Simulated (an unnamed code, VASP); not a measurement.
# InSe, level by level in two programs

```xyz
4
Lattice="2.0392 1.1773 8.6055 -2.0392 1.1773 8.6055 0.0000 -2.3547 8.6055" Properties=species:S:1:pos:R:3 pbc="T T T"
In    0.0000    0.0000   22.9406
In    0.0000    0.0000    0.0000
Se    0.0000    0.0000    4.4379
Se    0.0000    0.0000    9.9007
```

Single points on this cell with VASP 6.6.1 and the unnamed code. Each row is one pair of runs. Alike in all rows: spin: off; k mesh: 8 × 8 × 8; smearing: fermi-dirac, width 0.05 eV; VASP's potentials, cutoff: VASP PAW PBE potentials, release 64 (In_d, Se), 520 eV; the unnamed code's potentials, cutoff: unnamed-code PAW, 420 eV.

```tsv
level	gap on the k mesh at the Fermi level (eV), VASP	gap on the k mesh at the Fermi level (eV), the unnamed code	least direct gap on the mesh (eV), VASP	least direct gap on the mesh (eV), the unnamed code	pressure (GPa), VASP	pressure (GPa), the unnamed code
RPBE+D3(BJ)	?	0.43	?	0.43	?	-6.6
BLYP	0.24	0.23	0.24	0.23	2.6	2.5
SVWN5	0.08	0.09	0.08	0.09	-3.9	-3.9
```

Task: Fill in what VASP gave in row 1.

Result: gap on the k mesh at the Fermi level (eV): 0.42; least direct gap on the mesh (eV): 0.42; pressure (GPa): -6.5.

VASP's potentials hold 38 valence electrons a cell and the unnamed code's 58, so a difference there can come from the potentials and not from the codes.

The unnamed code was a development build.
